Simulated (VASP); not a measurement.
SiPb (CsCl type):

```
Pb Si
1.0
     2.74339    0.00000    0.00000
     0.00000    2.74339    0.00000
     0.00000    0.00000    2.74339
Pb Si
1 1
Direct
  0.00000 0.00000 0.00000
  0.50000 0.50000 0.50000
```

Base run:

- Program: VASP 6.6.1
- Functional: PBEsol
- Potentials or basis: VASP PAW PBE potentials, release 64 (Pb_d, Si)
- Cutoff: 500 eV
- k mesh: 11 × 11 × 11, shifted
- Occupations: fermi-dirac, width 0.08 eV
- Spin: no spin polarisation

Its results: band gap on the k mesh zero (bands 9 and 10 overlap by 6.08 eV); pressure 306.5 GPa.

The run is repeated on the same cell with these changes: k mesh from 11 × 11 × 11, shifted to 11 × 11 × 11, through Γ; occupations from fermi-dirac, width 0.08 eV to methfessel-paxton, width 0.001 eV. What comes out?

Band gap on the k mesh zero (bands 9 and 10 overlap by 5.56 eV); pressure 307.6 GPa.

Caveats: the cell stands under pressure; the PAW data sets were made with another functional, which shifts forces and pressure a little; spin-orbit coupling is left out, which moves the levels of the heavy elements.

Run times: of two timed runs behind this (PBEsol single point; inputs of 2 atoms), the shorter took 11 s of wall time and the longer 20 s, on one MPI rank of Intel Xeon (Emerald Rapids) or Intel Xeon 8481C. Launch command: `mpirun -np 1 vasp_std > vasp.out`. The hosts were shared with other jobs.
